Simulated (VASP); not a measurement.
# CsCl (I4/mmm) in VASP: a series of runs

CsCl is run at these levels: PBEsol; tasks: single point.

All numbers are computed with VASP 6.6.1; they aren't measurements. Logs are shortened: lines on timing, memory, paths and dates and some standing lists are left out, and cuts for length are marked.

### 1 The cell of the first run

It takes space group I4/mmm (No. 139, tetragonal). The conventional cell has a = 4.567 Å, b = 4.567 Å, c = 6.739 Å, α = 90.00°, β = 90.00°, γ = 90.00°. Within 4.2 Å of Cs (site symmetry 4/mmm) lie 6 Cl at 3.23 to 3.37 Å. Within 4.2 Å of Cl (site symmetry 4/mmm) lie 6 Cs at 3.23 to 3.37 Å.

### 2 Single point, PBEsol (strain -0.080 along x and y, -0.040 along z)

File INCAR:

```
PREC = Accurate
ENCUT = 500
EDIFF = 1E-6
ISMEAR = 0
SIGMA = 0.05
LREAL = False
LASPH = True
NELM = 120
ALGO = Normal
ISIF = 2
LWAVE = False
LCHARG = False
GGA = PS
NBANDS = 15
GGA_COMPAT = False
```

File KPOINTS:

```
Automatic mesh
0
Gamma
  6 6 6
```

File POSCAR:

```
CsCl
1.0
    0.0000000000      3.2292000000      3.3696000000
    3.2292000000      0.0000000000      3.3696000000
    3.2292000000      3.2292000000      0.0000000000
Cs Cl
1 1
Direct
    0.0000000000      0.0000000000      0.0000000000
    0.5000000000      0.5000000000      0.5000000000
```

Potentials or basis: VASP PAW PBE potentials, release 64 (Cs_sv, Cl).

The run is started by

```console
cat potpaw_PBE.64/Cs_sv/POTCAR potpaw_PBE.64/Cl/POTCAR > POTCAR
mpirun -np 1 vasp_std > vasp.out
```

OUTCAR:

```text
PREC = Accurate
   ENCUT = 500
   EDIFF = 1E-6
   ISMEAR = 0
   LREAL = False
   LASPH = True
   NELM = 120
   ISIF = 2
   GGA = PS

 ion  position               nearest neighbor table
   1  0.000  0.000  0.000-
   2  0.500  0.500  0.500-

  LATTYP: Found a body centered tetragonal cell.
 ALAT       =     4.5667784356
 C/A-ratio  =     1.4757011086

  Lattice vectors:

 A1 = (  -3.2292000000,   0.0000000000,   3.3696000000)
 A2 = (   3.2292000000,   0.0000000000,   3.3696000000)
 A3 = (   0.0000000000,   3.2292000000,  -3.3696000000)

Analysis of symmetry for initial positions (statically):
=====================================================================
 Subroutine PRICEL returns:
 Original cell was already a primitive cell.

 Routine SETGRP: Setting up the symmetry group for a
 body centered tetragonal supercell.

 Subroutine GETGRP returns: Found 16 space group operations
 (whereof 16 operations were pure point group operations)
 out of a pool of 16 trial point group operations.

The static configuration has the point symmetry D_4h.

Analysis of symmetry for dynamics (positions and initial velocities):
=====================================================================
 Subroutine PRICEL returns:
 Original cell was already a primitive cell.

 Routine SETGRP: Setting up the symmetry group for a
 body centered tetragonal supercell.

 Subroutine GETGRP returns: Found 16 space group operations
 (whereof 16 operations were pure point group operations)
 out of a pool of 16 trial point group operations.

The dynamic configuration has the point symmetry D_4h.

 Subroutine INISYM returns: Found 16 space group operations
 (whereof 16 operations are pure point group operations),
 and found     1 'primitive' translations

----------------------------------------------------------------------------------------

                                     Primitive cell

  volume of cell :      70.2746

  direct lattice vectors                    reciprocal lattice vectors
     0.000000000  3.229200000  3.369600000    -0.154837111  0.154837111  0.148385565
     3.229200000  0.000000000  3.369600000     0.154837111 -0.154837111  0.148385565
     3.229200000  3.229200000  0.000000000     0.154837111  0.154837111 -0.148385565

  length of vectors
     4.667112255  4.667112255  4.566778436     0.264513399  0.264513399  0.264513399
[... 89 lines left out ...]
   POTIM  = 0.5000    time-step for ionic-motion
   TEBEG  =    0.0;   TEEND  =   0.0 temperature during run
   PSTRESS=    0.0 pullay stress
   NELECT =      16.0000    total number of electrons
   NUPDOWN=      -1.0000    fix difference up-down
   EMIN   =  10.00;   EMAX   =-10.00  energy-range for DOS
   EFERMI =   0.00;   METHOD = LEGACY
   ISMEAR =     0;   SIGMA  =   0.05  broadening in eV -4-tet -1-fermi 0-gaus
   EFERMI_NEDOS =   21; number of points for ismear=-14 and -15
   IALGO  =     38    algorithm
   IMIX   =      4    mixing-type and parameters
     AMIX     =   0.40;   BMIX     =  1.00
     AMIX_MAG =   1.60;   BMIX_MAG =  1.00
  volume/ion in A,a.u.               =      35.14       237.12
  Fermi-wavevector in a.u.,A,eV,Ry     =   0.999652  1.889068 13.596352  0.999304
  Thomas-Fermi vector in A             =   2.131956
   LORBIT       =      0    0 simple, 1 ext, 2 COOP (PROOUT), +10 PAW based schemes
   GGA     = PS    functional components
   LHFCALC =     F    Hartree Fock is set to
   AEXX    =    0.0000 exact exchange contribution
   IVDW    =     0    specifies the selected vdW correction
   LEPSILON=     F    determine dielectric tensor
   LRPA    =     F    only Hartree local field effects (RPA)
 non-spin polarized calculation
 Gauss-broadening in eV      SIGMA  =   0.05
  energy-cutoff  :      500.00
  volume of cell :       70.27
 maximum number of plane-waves:      1817
 NGX is ok and might be reduce to    36
   NGX = 17   NGY = 17   NGZ = 17

 number of electron      16.0000001 magnetization

 Free energy of the ion-electron system (eV)
  ---------------------------------------------------
  ext. energy  EPLUGINS =         0.00000000
  ---------------------------------------------------
  free energy    TOTEN  =        -6.74179924 eV

  energy without entropy =       -6.74179924  energy(sigma->0) =       -6.74179924

 E-fermi :  -0.1148     XC(G=0):  -8.2788

 val. band max:       -0.4218991801   @ k =   0.5000   0.0000   0.5000
 cond. band min:       4.3867140760   @ k =   0.5000   0.0000   0.5000
 fundamental gap:      4.8086132561
 Fermi energy:        -0.1148009747

 k-point     1 :       0.0000    0.0000    0.0000
  band No.  band energies     occupation
      1     -19.3308      2.00000
      2     -12.7576      2.00000
      3      -6.0122      2.00000
      4      -6.0122      2.00000
      5      -5.9407      2.00000
      6      -0.8838      2.00000
      7      -0.7111      2.00000
      8      -0.7111      2.00000
      9       4.6203      0.00000
     10       6.0500      0.00000
     11       6.3464      0.00000
     12       6.3464      0.00000
     13       7.2312      0.00000
     14       7.4679      0.00000
[... 401 lines left out ...]
      2     -12.8547      2.00000
      3      -6.6693      2.00000
      4      -6.3263      2.00000
      5      -6.2169      2.00000
      6      -0.9434      2.00000
      7      -0.7727      2.00000
      8      -0.6663      2.00000
      9       4.8921      0.00000
     10       7.3891      0.00000
     11       8.5456      0.00000
     12       8.9375      0.00000
     13       9.8339      0.00000
     14      10.2659      0.00000
     15      10.9355      0.00000

 [... further k-points ...]

------------------------ aborting loop because EDIFF is reached ----------------------------------------

  FORCE on cell =-STRESS in cart. coord.  units (eV):
  Direction    XX          YY          ZZ          XY          YZ          ZX
  --------------------------------------------------------------------------------------
  -------------------------------------------------------------------------------------
  Total        1.9936243      1.9936243      0.8229791      0.0000000     -0.0000000     -0.0000000
  in kB       45.4522787     45.4522787     18.7629522      0.0000000     -0.0000000     -0.0000000
  external PRESSURE =      36.5558365 kB  Pullay stress =       0.0000000 kB

 VOLUME and BASIS-vectors are now :
 -----------------------------------------------------------------------------
  energy-cutoff  :      500.00
  volume of cell :       70.27
      direct lattice vectors                 reciprocal lattice vectors
     0.000000000  3.229200000  3.369600000    -0.154837111  0.154837111  0.148385565
     3.229200000  0.000000000  3.369600000     0.154837111 -0.154837111  0.148385565
     3.229200000  3.229200000  0.000000000     0.154837111  0.154837111 -0.148385565

 POSITION                                       TOTAL-FORCE (eV/Angst)
 -----------------------------------------------------------------------------------
      0.00000      0.00000      0.00000        -0.000000     -0.000000      0.000000
      3.22920      3.22920      3.36960         0.000000      0.000000     -0.000000
 -----------------------------------------------------------------------------------
    total drift:                                0.000000      0.000000      0.000000

  FREE ENERGIE OF THE ION-ELECTRON SYSTEM (eV)
  ---------------------------------------------------
  free  energy   TOTEN  =        -6.7417992351 eV

  energy  without entropy=       -6.7417992351  energy(sigma->0) =       -6.74179924
```

OSZICAR:

```text
N       E                     dE             d eps       ncg     rms          rms(c)
DAV:   1     0.905089871740E+02    0.90509E+02   -0.66317E+03   900   0.891E+02
DAV:   2    -0.640407916540E+00   -0.91149E+02   -0.81778E+02  1361   0.162E+02
DAV:   3    -0.703077959694E+01   -0.63904E+01   -0.63649E+01  1201   0.467E+01
DAV:   4    -0.708600577452E+01   -0.55226E-01   -0.55217E-01  1061   0.534E+00
DAV:   5    -0.708671470451E+01   -0.70893E-03   -0.70891E-03  1222   0.613E-01    0.265E+00
DAV:   6    -0.675178159444E+01    0.33493E+00   -0.44597E-01  1096   0.394E+00    0.163E+00
DAV:   7    -0.673014010996E+01    0.21641E-01   -0.13838E-01  1153   0.200E+00    0.107E+00
DAV:   8    -0.674082844731E+01   -0.10688E-01   -0.17490E-02   977   0.859E-01    0.232E-01
DAV:   9    -0.674100239677E+01   -0.17395E-03   -0.21451E-03  1194   0.257E-01    0.103E-01
DAV:  10    -0.674176425011E+01   -0.76185E-03   -0.91414E-04   935   0.171E-01    0.314E-02
DAV:  11    -0.674179176845E+01   -0.27518E-04   -0.59086E-05  1103   0.466E-02    0.112E-02
DAV:  12    -0.674179904733E+01   -0.72789E-05   -0.18643E-05   977   0.263E-02    0.156E-03
DAV:  13    -0.674179923509E+01   -0.18776E-06   -0.42119E-07   940   0.422E-03
   1 F= -.67417992E+01 E0= -.67417992E+01  d E =-.108088E-19
```

stdout:

```text
POSCAR found type information on POSCAR CsCl
 POSCAR found :  2 types and       2 ions
 scaLAPACK will be used
 -----------------------------------------------------------------------------
|                                                                             |
|                                                                             |
|     You enforced a specific xc type in the INCAR file but a different       |
|     I HOPE YOU KNOW WHAT YOU ARE DOING!                                     |
|                                                                             |
 -----------------------------------------------------------------------------

 LDA part: xc-table for (Slater+PW92), standard interpolation
 POSCAR, INCAR and KPOINTS ok, starting setup
 FFT: planning ... GRIDC
 FFT: planning ... GRID_SOFT
 FFT: planning ... GRID
 WAVECAR not read
 entering main loop
```

Run time: 61 s. Hardware: 1 thread of Intel Xeon 8259CL, shared host; peak memory 0.21 GiB.

What came out:

* Free energy: -6.7418 eV
* Pressure: 3.7 GPa
* Band gap on the k mesh: 4.81 eV, direct

Stress tensor (GPa, compression positive):
```
4.55 0.00 0.00
0.00 4.55 0.00
0.00 0.00 1.88
```

Caveat: the cell differs from its parent crystal (strain -0.080 along x and y, -0.040 along z); the PAW data sets were made with another functional, which shifts forces and pressure a little; spin-orbit coupling is left out, which moves the levels of the heavy elements. A k mesh can miss the band edges.

### 3 Single point, PBEsol (strain -0.040 along x and y, +0.000 along z)

INCAR is that of step 2.

File KPOINTS:

```
regular mesh
0
Gamma
  6 6 6
```

File POSCAR:

```
CsCl
1.0
    0.0000000000      3.3696000000      3.5100000000
    3.3696000000      0.0000000000      3.5100000000
    3.3696000000      3.3696000000      0.0000000000
Cs Cl
1 1
Direct
    0.0000000000      0.0000000000      0.0000000000
    0.5000000000      0.5000000000      0.5000000000
```

Potentials or basis: VASP PAW PBE potentials, release 64 (Cs_sv, Cl).

The run is started by

```console
cat potpaw_PBE.64/Cs_sv/POTCAR potpaw_PBE.64/Cl/POTCAR > POTCAR
mpirun -np 1 vasp_std > vasp.out
```

It took 54 s on 1 thread of Intel Xeon 8259CL, shared host; peak memory 0.21 GiB.

Results (log left out):

```
Free energy            : -6.8588 eV
Pressure               : 0.6 GPa
Band gap on the k mesh : 4.87 eV, indirect (least direct gap 4.97 eV)
```

Stress tensor (GPa, compression positive):
```
 1.01  0.00  0.00
 0.00  1.01  0.00
 0.00  0.00 -0.31
```

Levels at points of the mesh, in eV from the valence-band top:
```tsv
k point	band 4	band 5	band 6	band 7	band 8	band 9	band 10	band 11	band 12	band 13
(0.00, 0.00, 0.00)	-5.60	-5.57	-0.20	-0.10	-0.10	4.87	6.72	6.97	6.97	7.75
(0.50, 0.00, 0.00)	-5.61	-5.58	-0.88	-0.59	-0.56	6.95	7.83	8.76	8.87	10.68
(0.50, 0.50, 0.00)	-5.79	-5.79	-0.14	-0.05	-0.05	5.26	7.41	8.90	9.25	9.91
(0.50, 0.00, 0.50)	-5.86	-5.78	-0.15	-0.02	0.00	5.22	7.42	8.99	9.36	9.98
```

Caveat: the cell differs from its parent crystal (strain -0.040 along x and y, +0.000 along z); the PAW data sets were made with another functional, which shifts forces and pressure a little; spin-orbit coupling is left out, which moves the levels of the heavy elements. A k mesh can miss the band edges.
